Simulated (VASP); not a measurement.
# Ta2Tl (C15 type): single point with PBEsol

Ta2Tl (C15 type):

```xyz
6
Lattice="0.0000 3.9250 3.9250 3.9250 0.0000 3.9250 3.9250 3.9250 0.0000" Properties=species:S:1:pos:R:3 pbc="T T T"
Tl    0.9813    0.9813    0.9813
Tl   -0.9813   -0.9813   -0.9813
Ta    3.9250    3.9250    3.9250
Ta    1.9625    1.9625    3.9250
Ta    1.9625    3.9250    1.9625
Ta    3.9250    1.9625    1.9625
```

```yaml
Program: VASP 6.6.1
Task: single point
Functional: PBEsol
Potentials_or_basis: VASP PAW PBE potentials, release 64 (Tl_d, Ta_pv)
Cutoff: 520 eV
k_mesh: 7 × 7 × 7
Occupations: fermi-dirac, width 0.05 eV
Spin: no spin polarisation
Dipole_correction: no
k_mesh_for_the_DOS: 11 × 11 × 11
Occupations_for_the_DOS: tetrahedron
Further_INCAR_settings: ALGO = Normal; EDIFF = 1e-07
```

```json
{
 "Valence electrons inside the program's atomic spheres": "Tl 11.30; Ta 8.97"
}
```

Levels at points of the mesh, in eV from the Fermi level:
```tsv
k point	band 31	band 32	band 33	band 34	band 35	band 36	band 37	band 38	band 39	band 40
(0.00, 0.00, 0.00)	-3.14	-1.55	-1.55	0.46	0.46	0.46	2.37	3.05	3.06	3.07
```

It took 3 min on 1 thread of Intel(R) Xeon(R) 6975P-C (Granite Rapids), on a shared host, peak memory 0.39 GiB.

Caveat: spin-orbit coupling is left out, which moves the levels of the heavy elements.
